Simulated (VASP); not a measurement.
Runs of VASP 6.6.1 on GaSb. Symmetry: F-43m, No. 216, cubic system. Conventional cell: a = 6.132 Å, b = 6.132 Å, c = 6.132 Å, α = 90.00°, β = 90.00°, γ = 90.00°. Within 3.5 Å of Ga (site symmetry -43m) lie 4 Sb at 2.66 Å. Sb (site symmetry -43m) has 4 Ga at 2.66 Å within 3.5 Å. 

```tsv
k mesh	smearing	gap on the mesh (eV)	pressure (GPa)
6 × 6 × 6	fermi-dirac 0.02 eV	none	2.1
4 × 4 × 4	fermi-dirac 0.02 eV	none	(a)
6 × 6 × 6	methfessel-paxton 0.2 eV	none	2.1
5 × 5 × 5	fermi-dirac 0.02 eV	none	2.3
6 × 6 × 6	gaussian 0.2 eV	none	2.1
```

Alike in all rows: task single point; level PBE; potentials or basis VASP PAW PBE potentials, release 64 (Ga_d, Sb); no spin polarisation; cell as given; cutoff (eV) 500.

Problem. Estimate the missing entries.

Solution. (a) 2.7.

Caveats: some runs use coarse meshes; semilocal functionals underestimate gaps, and a narrow one can read as zero; spin-orbit coupling is left out, which moves the levels of the heavy elements.

A k mesh can miss the band edges, and the runs leave out spin-orbit coupling on Ga, Sb.

A gap of «none» marks levels without a gap at the run's occupations.

Timing: 5 timed runs behind this (PBE single point; inputs of 2 atoms) took 5.9 to 19 s of wall time each (median 14 s), on one MPI rank of Intel Xeon 8481C. Launch command: `mpirun -np 1 vasp_std > vasp.out`. The hosts were shared with other jobs, which can slow a run.
